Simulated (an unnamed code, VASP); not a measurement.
# WF3: VASP beside the unnamed code

```
W F
1.0
    -1.78749    1.78749    3.49716
     1.78749   -1.78749    3.49716
     1.78749    1.78749   -3.49716
W F
1 3
Direct
  0.00000 0.00000 0.00000
  0.75000 0.25000 0.50000
  0.25000 0.75000 0.50000
  0.50000 0.50000 0.00000
```

Change from the starting cell: species swapped into the CdAu3 type (I4/mmm, No. 139).

Alike in both runs: task relaxation of cell and atoms; functional PBE; k mesh 6 × 6 × 6; occupations gaussian, width 0.1 eV; collinear spin.

|  | VASP | unnamed code |
| --- | --- | --- |
| version | VASP 6.6.1 | unnamed code |
| potentials or method | VASP PAW PBE potentials, release 64 (W_sv, F) | scalar-relativistic, plane waves, PAW |
| plane-wave cutoff (eV) | 600 | 420 |
| valence electrons in the cell | 35 | 35 |

The unnamed code gave:

```
gap on the k mesh at the Fermi level, each at its own relaxed structure (eV)  : none
net moment per atom (μB)                                                      : 0.75
size of the moment on the site where the two differ most (μB)                 : 2.00
relaxed volume (Å³/atom)                                                      : 10.28
relaxed length of the cell vector where the two differ most in proportion (Å) : 4.121
```

Q: What did VASP give for the same quantities?

A: gap on the k mesh at the Fermi level, each at its own relaxed structure (eV): none; net moment per atom (μB): 0.74; size of the moment on the site where the two differ most (μB): 2.48; relaxed volume (Å³/atom): 10.25; relaxed length of the cell vector where the two differ most in proportion (Å): 4.133.

Site moments also hang on the region over which each program counts them. A gap of «none» marks a metal or a gap that the smearing closes. The unnamed code's warnings: no starting moments.

The k mesh is coarse, so the values compare programs but aren't converged. Spin-orbit coupling is off throughout.

Time and hardware:

- unnamed code: 61 s of wall time on 1 thread of an Intel Xeon at 2.5 GHz (Skylake/Cascade Lake), started by `dft run input.yaml --threads 1 --pin off --max-ram 2560MiB --backend cpu --events-out ev --progress --plain --runs-dir out`.

Each time is that of a single run on a shared host, so it is rough. The unnamed code's time covers its whole relaxation, of 7 steps. The unnamed code was a development build.
